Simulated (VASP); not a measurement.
Set up this calculation in VASP 6.6.1, as the native input.

```yaml
Task: relaxation of cell and atoms
Functional: PBE
Potentials_or_basis: VASP PAW PBE potentials, release 64 (Cs_sv, N)
Cutoff: 600 eV
k_mesh: 3 × 3 × 3
Occupations: gaussian, width 0.15 eV
Spin: no spin polarisation
Dipole_correction: no
Further_INCAR_settings: ALGO = Normal; EDIFF = 1e-07; IBRION = 2; EDIFFG = -0.08; NSW = 36; ISIF = 3
```

The structure of Cs3N lies in POSCAR:

```
Cs3N
1.0
    6.4402649300      0.0000000000      0.0000000000
   -3.2201324600      5.5774330400      0.0000000000
    0.0000000000      0.0000000000      4.5510400600
Cs N
3 1
Direct
    0.3333333300      0.6666666700      0.5000000000
    0.6666666700      0.3333333300      0.5000000000
    0.0000000000      0.0000000000      0.0000000000
    0.0000000000      0.0000000000      0.5000000000
```

The cell was generated, and may not be a known phase.

The input as run:

INCAR

```
SYSTEM = Cs3N
ALGO = Normal ; EDIFF = 1E-7
EDIFFG = -0.08 ; ENCUT = 600
GGA = PE ; GGA_COMPAT = .False.
IBRION = 2 ; ISIF = 3
ISMEAR = 0 ; LASPH = .True.
LCHARG = .False. ; LREAL = .False.
LWAVE = .False. ; NELM = 120
NELMIN = 4 ; NSW = 36
PREC = Accurate ; SIGMA = 0.15
```

KPOINTS

```
k-points
0
Gamma
  3 3 3
  0 0 0
```

Potentials or basis: VASP PAW PBE potentials, release 64 (Cs_sv, N).

Launch:

```bash
$ cat potpaw_PBE.64/Cs_sv/POTCAR potpaw_PBE.64/N/POTCAR > POTCAR
$ mpirun -np 1 vasp_std > vasp.out
```

It gave:

```
Relaxed volume                        : 47.46 Å³/atom
Relaxed cell                          : a = 6.253 Å, b = 6.253 Å, c = 5.607 Å, α = 90.00°, β = 90.00°, γ = 120.00°
Space group after relaxing (to 0.1 Å) : P6/mmm (No. 191)
Energy gained by relaxing             : 304.2 meV/atom
Ionic steps                           : 7
Pressure after relaxing               : -0.1 GPa
Band gap on the k mesh                : zero (bands 16 and 17 overlap by 0.57 eV)
```

Caveat: the k points lie up to 0.39 Å⁻¹ apart in the final cell, too coarse for converged energies and pressures of a metal; the volume moved by over 15 % at a fixed basis, so the end points are rough; spin-orbit coupling is left out, which moves the levels of the heavy elements.

Run time: 3.4 min on 1 thread of Intel Xeon 8481C, on a shared host, peak memory 0.33 GiB.
